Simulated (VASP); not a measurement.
Input of a VASP 6.6.1 run:

Contents of INCAR:

```
ALGO     = Normal         # electronic algorithm
EDIFF    = 1E-6           # SCF threshold, eV
ENCUT    = 500            # plane-wave cutoff, eV
GGA      = PE             # functional
GGA_COMPAT= False        
ISIF     = 2              # what is computed and relaxed
ISMEAR   = -5             # smearing method
LASPH    = True           # aspherical terms in the spheres
LCHARG   = False          # write CHGCAR
LREAL    = False          # projectors in reciprocal space
LWAVE    = False          # write WAVECAR
NBANDS   = 15             # bands
NELM     = 120            # most SCF steps
PREC     = Accurate       # precision mode
SIGMA    = 0.1            # smearing width, eV
```

The input KPOINTS:

```
k-points
0
Gamma
  4 4 4
```

The input POSCAR:

```
SrTe
1.0
    4.0789690153      0.0000000000      0.0000000000
    0.0000000000      4.0789690153      0.0000000000
    0.0000000000      0.0000000000      4.0789690153
Sr Te
1 1
Direct
    0.0000000000      0.0000000000      0.0000000000
    0.5000000000      0.5000000000      0.5000000000
```

Potentials or basis: VASP PAW PBE potentials, release 64 (Sr_sv, Te).

Command:

```bash
$ cat potpaw_PBE.64/Sr_sv/POTCAR potpaw_PBE.64/Te/POTCAR > POTCAR
$ mpirun -np 1 vasp_std > vasp.out
```

Q: What does it give for the band gap on the k mesh?

A: 0.43 eV.

Q: Estimate the pressure.

A: 0.5 GPa.

Caveat: the structure was generated, so it needn't be the stable form of SrTe; semilocal functionals underestimate gaps, and a narrow one can read as zero; spin-orbit coupling is left out, which moves the levels of the heavy elements. A k mesh can miss the band edges.

The PBE single point behind this (2 atoms in its input) took 22 s of wall time on one MPI rank of Intel Xeon 8259CL. The host was shared, so the time is rough.
